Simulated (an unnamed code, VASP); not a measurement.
**Ru in VASP and in the unnamed code**

Contents of INCAR:

```
ALGO     = Normal         # electronic algorithm
EDIFF    = 1E-6           # SCF threshold, eV
ENCUT    = 560            # plane-wave cutoff, eV
GGA_COMPAT= F            
ISIF     = 2              # what is computed and relaxed
ISMEAR   = 0              # smearing method
LASPH    = T              # aspherical terms in the spheres
LCHARG   = F              # write CHGCAR
LREAL    = F              # projectors in reciprocal space
LWAVE    = F              # write WAVECAR
NBANDS   = 23             # bands
NELM     = 120            # most SCF steps
PREC     = Accurate       # precision mode
SIGMA    = 0.15           # smearing width, eV
```

Contents of KPOINTS:

```
k-points
0
Gamma
  21 21 10
```

Contents of POSCAR:

```
Ru
1.0
    2.6740588025      0.0000000000      0.0000000000
   -1.3370294013      2.3158028542      0.0000000000
    0.0000000000      0.0000000000      4.2267610266
Ru
2
Direct
    0.3259521410      0.6868324592      0.2500000000
    0.6740478590      0.3131675408      0.7500000000
```

Input for the unnamed code:

```yaml
crystal:
  lattice:
    - [2.6740588025, 0.0, 0.0]
    - [-1.3370294013, 2.3158028542, 0.0]
    - [0.0, 0.0, 4.2267610266]
  atoms:
    - { symbol: Ru, position: [0.325952141, 0.6868324592, 0.25] }
    - { symbol: Ru, position: [0.674047859, 0.3131675408, 0.75] }
basis:
  ecutwfc: 420
kpoints:
  mp_grid: { grid: [21, 21, 10] }
hamiltonian:
  xc: lda
  pseudopotentials: { kind: paw, paw: { folder: soft_1 } }
scf:
  occupations: { method: gaussian, width: 0.15 }
output:
  forces: true
  stress: true
  eigenvalues: true
```

Change from the starting cell: mode 4 frozen in at -0.047 Å and mode 5 at +0.047 Å (largest displacements).

Alike in both runs: task single point; functional LDA; k mesh 21 × 21 × 10; occupations gaussian, width 0.15 eV; no spin polarisation.

|  | VASP | unnamed code |
| --- | --- | --- |
| version | VASP 6.6.1 | unnamed code |
| potentials or method | VASP PAW LDA potentials, release 64 (Ru_sv) | scalar-relativistic, plane waves, PAW |
| plane-wave cutoff (eV) | 560 | 420 |
| valence electrons in the cell | 32 | 32 |

|  | VASP | unnamed code | unnamed code less VASP |
| --- | --- | --- | --- |
| gap on the k mesh at the Fermi level (eV) | none | none | - |
| pressure (GPa) | 1.5 | 1.0 | -0.48 |
| traceless stress, the component that is largest in VASP (GPa) | -2.29 | -2.27 | +0.017 |
| rms of the force components (eV/Å) | 0.601 | 0.601 | +0.0003 |

The unnamed code warns that its potentials were made for another functional, while VASP's fit it. LDA's correlation is that of Perdew and Zunger in VASP and of Perdew and Wang (1992) in the unnamed code. Atom by atom the forces differ by 0.000 eV/Å (rms over components). A gap of «none» marks a metal or a gap that the smearing closes.

How long it took:

- unnamed code: 56 s of wall time on 1 thread of an Arm Neoverse N1, started by `dft run input.yaml --threads 1 --pin off --max-ram 2048MiB --backend cpu --events-out ev --progress --plain --runs-dir out`.

Each time is that of a single run on a host shared with other jobs, which can slow it. A run may also have computed things that aren't shown. The unnamed code was a development build. These times show the scale of the cost.
